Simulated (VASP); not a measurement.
# Sn2Sb (P6/mmm) in VASP: single point with PBE+D4

Aim: the single point of Sn2Sb with PBE+D4.

All numbers are computed with VASP 6.6.1; they aren't measurements. Logs are shortened: lines on timing, memory, paths and dates and some standing lists are left out, and cuts for length are marked.

## 1. The cell of the first run

It takes space group P6/mmm (No. 191, hexagonal). The conventional cell has a = 5.444 Å, b = 5.444 Å, c = 3.236 Å, α = 90.00°, β = 90.00°, γ = 120.00°. Within 4.1 Å of Sn (site symmetry -6m2) lie 5 Sn at 3.14 to 3.24 Å and 6 Sb at 3.54 Å. Sb (site symmetry 6/mmm) has 2 Sb at 3.24 Å and 12 Sn at 3.54 Å within 4.3 Å.

## 2. Single point, PBE+D4

INCAR reads:

```
SYSTEM = Sn2Sb
PREC = Accurate
ENCUT = 500
EDIFF = 1E-6
ISMEAR = 0
SIGMA = 0.1
LREAL = .FALSE.
LASPH = .TRUE.
NELM = 120
ALGO = Normal
ISIF = 2
LWAVE = .FALSE.
LCHARG = .TRUE.
GGA = PE
IVDW = 13
LELF = .TRUE.
LVHAR = .TRUE.
NBANDS = 24
GGA_COMPAT = .FALSE.
```

KPOINTS reads:

```
regular mesh
0
G
  12 12 14
  0 0 0
```

POSCAR reads:

```
Sn2Sb
1.0
    5.4444840877      0.0000000000      0.0000000000
   -2.7222420439      4.7150615304      0.0000000000
    0.0000000000      0.0000000000      3.2364503044
Sn Sb
2 1
Direct
    0.3333333333      0.6666666667      0.5000000000
    0.6666666667      0.3333333333      0.5000000000
    0.0000000000      0.0000000000      0.0000000000
```

Potentials or basis: VASP PAW PBE potentials, release 64 (Sn_d, Sb).

Run with:

```
cat potpaw_PBE.64/Sn_d/POTCAR potpaw_PBE.64/Sb/POTCAR > POTCAR
mpirun -np 1 vasp_std > vasp.out
```

OUTCAR:

```text
SYSTEM = Sn2Sb
   PREC = Accurate
   ENCUT = 500
   EDIFF = 1E-6
   ISMEAR = 0
   LREAL = .FALSE.
   LASPH = .TRUE.
   NELM = 120
   ISIF = 2
   GGA = PE
   IVDW = 13

 ion  position               nearest neighbor table
   1  0.333  0.667  0.500-   2 3.14   2 3.14   2 3.14   3 3.54   3 3.54   3 3.54   3 3.54   3 3.54
                             3 3.54
   2  0.667  0.333  0.500-   1 3.14   1 3.14   1 3.14   3 3.54   3 3.54   3 3.54   3 3.54   3 3.54
                             3 3.54
   3  0.000  0.000  0.000-   1 3.54   2 3.54   1 3.54   2 3.54   1 3.54   1 3.54   2 3.54   2 3.54
                             2 3.54   2 3.54   1 3.54   1 3.54

  LATTYP: Found a hexagonal cell.
 ALAT       =     5.4444840877
 C/A-ratio  =     0.5944457275

  Lattice vectors:

 A1 = (   5.4444840877,   0.0000000000,   0.0000000000)
 A2 = (  -2.7222420439,   4.7150615304,   0.0000000000)
 A3 = (   0.0000000000,   0.0000000000,   3.2364503044)

Analysis of symmetry for initial positions (statically):
=====================================================================
 Subroutine PRICEL returns:
 Original cell was already a primitive cell.

 Routine SETGRP: Setting up the symmetry group for a
 hexagonal supercell.

 Subroutine GETGRP returns: Found 24 space group operations
 (whereof 24 operations were pure point group operations)
 out of a pool of 24 trial point group operations.

The static configuration has the point symmetry D_6h.

Analysis of symmetry for dynamics (positions and initial velocities):
=====================================================================
 Subroutine PRICEL returns:
 Original cell was already a primitive cell.

 Routine SETGRP: Setting up the symmetry group for a
 hexagonal supercell.

 Subroutine GETGRP returns: Found 24 space group operations
 (whereof 24 operations were pure point group operations)
 out of a pool of 24 trial point group operations.

The dynamic configuration has the point symmetry D_6h.

 Subroutine INISYM returns: Found 24 space group operations
 (whereof 24 operations are pure point group operations),
 and found     1 'primitive' translations

----------------------------------------------------------------------------------------

                                     Primitive cell

  volume of cell :      83.0832

  direct lattice vectors                    reciprocal lattice vectors
     5.444484088  0.000000000  0.000000000     0.183672132  0.106043155  0.000000000
    -2.722242044  4.715061530  0.000000000     0.000000000  0.212086310  0.000000000
     0.000000000  0.000000000  3.236450304     0.000000000  0.000000000  0.308980490

  length of vectors
     5.444484088  5.444484088  3.236450304     0.212086310  0.212086310  0.308980490

  position of ions in fractional coordinates (direct lattice)
     0.333333333  0.666666667  0.500000000
     0.666666667  0.333333333  0.500000000
     0.000000000  0.000000000  0.000000000

  ion indices of the primitive-cell ions
   primitive index   ion index
                 1           1
                 2           2
                 3           3

----------------------------------------------------------------------------------------

 KPOINTS: regular mesh

Automatic generation of k-mesh.
 Grid dimensions read from file:
 generate k-points for:   12   12   14

 Generating k-lattice:

  Cartesian coordinates                     Fractional coordinates (reciprocal lattice)
     0.015306011  0.008836930  0.000000000     0.083333333 -0.000000000  0.000000000
     0.000000000  0.017673859  0.000000000     0.000000000  0.083333333  0.000000000
     0.000000000  0.000000000  0.022070035     0.000000000  0.000000000  0.071428571

  Length of vectors
     0.017673859  0.017673859  0.022070035

  Shift w.r.t. Gamma in fractional coordinates (k-lattice)
     0.000000000  0.000000000  0.000000000

 Subroutine IBZKPT returns following result:
 ===========================================

 Found    152 irreducible k-points:

 Following reciprocal coordinates:
            Coordinates               Weight
  0.000000  0.000000  0.000000      1.000000
  0.083333 -0.000000  0.000000      6.000000
  0.166667 -0.000000  0.000000      6.000000
  0.250000  0.000000  0.000000      6.000000
  0.333333 -0.000000  0.000000      6.000000
  0.416667  0.000000  0.000000      6.000000
[... 16 lines left out ...]
  0.250000  0.000000  0.071429     12.000000
  0.333333 -0.000000  0.071429     12.000000
 [... further k-points ...]
   k-points           NKPTS =    152   k-points in BZ     NKDIM =    152   number of bands    NBANDS=     24
   number of dos      NEDOS =    301   number of ions     NIONS =      3
   total plane-waves  NPLWV =  38400
   dimension x,y,z NGX =    40 NGY =   40 NGZ =   24
   dimension x,y,z NGXF=    80 NGYF=   80 NGZF=   48
   ions per type =               2   1
   NGX,Y,Z   is equivalent  to a cutoff of  12.21, 12.21, 12.33 a.u.
   NGXF,Y,Z  is equivalent  to a cutoff of  24.43, 24.43, 24.66 a.u.
 SYSTEM =  Sn2Sb
   PREC   = accura    normal or accurate (medium, high low for compatibility)
   ISTART =      0    job   : 0-new  1-cont  2-samecut
   ICHARG =      2    charge: 1-file 2-atom 10-const
   ISPIN  =      1    spin polarized calculation?
   LNONCOLLINEAR =      F non collinear calculations
   LSORBIT =      F    spin-orbit coupling
   LASPH  =      T    aspherical Exc in radial PAW
   ENCUT  =  500.0 eV  36.75 Ry    6.06 a.u.   9.93  9.93  5.90*2*pi/ulx,y,z
   NELM   =    120;   NELMIN=  2; NELMDL= -5     # of ELM steps
   EDIFF  = 0.1E-05   stopping-criterion for ELM
   LREAL  =      F    real-space projection
   EDIFFG = 0.1E-04   stopping-criterion for IOM
   NSW    =      0    number of steps for IOM
   IBRION =     -1    ionic relax: 0-MD 1-quasi-New 2-CG
   NFREE  =      0    steps in history (QN), initial steepest desc. (CG)
   ISIF   =      2    stress and relaxation
   ISYM   =      2    0-nonsym 1-usesym 2-fastsym
   POTIM  = 0.5000    time-step for ionic-motion
   TEBEG  =    0.0;   TEEND  =   0.0 temperature during run
   PSTRESS=    0.0 pullay stress
   NELECT =      33.0000    total number of electrons
   NUPDOWN=      -1.0000    fix difference up-down
   EMIN   =  10.00;   EMAX   =-10.00  energy-range for DOS
   EFERMI =   0.00;   METHOD = LEGACY
   ISMEAR =     0;   SIGMA  =   0.10  broadening in eV -4-tet -1-fermi 0-gaus
   EFERMI_NEDOS =   21; number of points for ismear=-14 and -15
   IALGO  =     38    algorithm
   IMIX   =      4    mixing-type and parameters
     AMIX     =   0.40;   BMIX     =  1.00
     AMIX_MAG =   1.60;   BMIX_MAG =  1.00
  volume/ion in A,a.u.               =      27.69       186.89
  Fermi-wavevector in a.u.,A,eV,Ry     =   1.203396  2.274088 19.703430  1.448161
  Thomas-Fermi vector in A             =   2.339150
   LORBIT       =      0    0 simple, 1 ext, 2 COOP (PROOUT), +10 PAW based schemes
   GGA     = PE    functional components
   LHFCALC =     F    Hartree Fock is set to
   AEXX    =    0.0000 exact exchange contribution
   IVDW    =    13    specifies the selected vdW correction
   LEPSILON=     F    determine dielectric tensor
   LRPA    =     F    only Hartree local field effects (RPA)
 non-spin polarized calculation
 Gauss-broadening in eV      SIGMA  =   0.10
  energy-cutoff  :      500.00
  volume of cell :       83.08
 maximum number of plane-waves:      2139
 NGX is ok and might be reduce to    40

 number of electron      33.0000009 magnetization

 Free energy of the ion-electron system (eV)
  ---------------------------------------------------
  ext. energy  EPLUGINS =         0.00000000
  ---------------------------------------------------
  free energy    TOTEN  =       -11.39616899 eV

  energy without entropy =      -11.38611111  energy(sigma->0) =      -11.39114005

 E-fermi :   7.8664     XC(G=0): -10.2162

 val. band max:        7.8622783188   @ k =   0.0833   0.0833   0.5000
 cond. band min:       7.8682907662   @ k =   0.1667   0.0833   0.2857
 fundamental gap:      0.0060124474
 Fermi energy:         7.8664206771

 k-point     1 :       0.0000    0.0000    0.0000
  band No.  band energies     occupation
      1     -13.7371      2.00000
      2     -13.6325      2.00000
      3     -13.6212      2.00000
      4     -13.6212      2.00000
      5     -13.5565      2.00000
      6     -13.5565      2.00000
[... 16 lines left out ...]
     23      16.1204      0.00000
     24      19.0914      0.00000

 k-point     2 :       0.0833   -0.0000    0.0000
  band No.  band energies     occupation
      1     -13.7364      2.00000
      2     -13.6429      2.00000
      3     -13.6259      2.00000
      4     -13.6141      2.00000
      5     -13.5568      2.00000
      6     -13.5558      2.00000
[... 16 lines left out ...]
     23      16.0024      0.00000
     24      18.6223      0.00000

 k-point     3 :       0.1667   -0.0000    0.0000
  band No.  band energies     occupation
      1     -13.7343      2.00000
      2     -13.6586      2.00000
      3     -13.6368      2.00000
      4     -13.6074      2.00000
      5     -13.5577      2.00000
      6     -13.5538      2.00000
[... 16 lines left out ...]
     23      15.6952      0.00000
     24      18.0543      0.00000
[... 514 lines left out ...]
 k-point    23 :       0.2500    0.0000    0.0714
  band No.  band energies     occupation
      1     -13.7217      2.00000
      2     -13.6685      2.00000
      3     -13.6484      2.00000
      4     -13.5990      2.00000
      5     -13.5627      2.00000
      6     -13.5547      2.00000
[... 16 lines left out ...]
     23      15.5898      0.00000
     24      17.1554      0.00000

 k-point    24 :       0.3333   -0.0000    0.0714
  band No.  band energies     occupation
      1     -13.7173      2.00000
      2     -13.6826      2.00000
      3     -13.6584      2.00000
      4     -13.5978      2.00000
      5     -13.5638      2.00000
      6     -13.5512      2.00000
[... 16 lines left out ...]
     23      15.8146      0.00000
     24      16.8029      0.00000

 [... further k-points ...]

------------------------ aborting loop because EDIFF is reached ----------------------------------------

  DFT-D4 for vdW energy calculation

  Edisp (eV):   -1.37146

  FORCE on cell =-STRESS in cart. coord.  units (eV):
  Direction    XX          YY          ZZ          XY          YZ          ZX
  --------------------------------------------------------------------------------------
  -------------------------------------------------------------------------------------
  Total      -1.29758    -1.29758    -1.30911     0.00000     0.00000     0.00000
  in kB     -25.02248   -25.02248   -25.24492     0.00000     0.00000     0.00000
  external pressure =      -25.10 kB  Pullay stress =        0.00 kB

 VOLUME and BASIS-vectors are now :
 -----------------------------------------------------------------------------
  energy-cutoff  :      500.00
  volume of cell :       83.08
      direct lattice vectors                 reciprocal lattice vectors
     5.444484088  0.000000000  0.000000000     0.183672132  0.106043155  0.000000000
    -2.722242044  4.715061530  0.000000000     0.000000000  0.212086310  0.000000000
     0.000000000  0.000000000  3.236450304     0.000000000  0.000000000  0.308980490

 POSITION                                       TOTAL-FORCE (eV/Angst)
 -----------------------------------------------------------------------------------
     -0.00000      3.14337      1.61823         0.000000     -0.000000      0.000000
      2.72224      1.57169      1.61823        -0.000000      0.000000     -0.000000
      0.00000      0.00000      0.00000        -0.000000      0.000000      0.000000
 -----------------------------------------------------------------------------------
    total drift:                               -0.000000      0.000000      0.000000

  FREE ENERGIE OF THE ION-ELECTRON SYSTEM (eV)
  ---------------------------------------------------
  free  energy   TOTEN  =       -12.7676330566 eV

  energy  without entropy=      -12.7575751725  energy(sigma->0) =      -12.76260411
```

Wall time 2.5 min (1 thread of Intel Xeon (Emerald Rapids), shared host); peak memory 0.38 GiB.

Results:

| Item | Value |
| --- | --- |
| Free energy | -12.7676 eV |
| Pressure | -2.5 GPa |
| Band gap on the k mesh | zero (an odd number of electrons rules out a gap without spin polarisation) |
| Dispersion energy per atom | -0.457 eV |

Levels at points of the mesh, in eV from the Fermi level:
```csv
k point,band 15,band 16,band 17,band 18,band 19,band 20
"(0.00, 0.00, 0.00)",-3.11,-2.59,-2.59,2.67,6.41,6.74
"(0.50, 0.00, 0.00)",0.14,0.53,1.78,2.69,3.54,3.72
"(0.00, 0.00, 0.50)",-2.21,-0.47,-0.44,-0.44,-0.35,-0.35
"(0.50, 0.00, 0.50)",-3.23,-1.86,-1.45,-0.74,2.73,3.05
```

Caveat: spin-orbit coupling is left out, which moves the levels of the heavy elements.
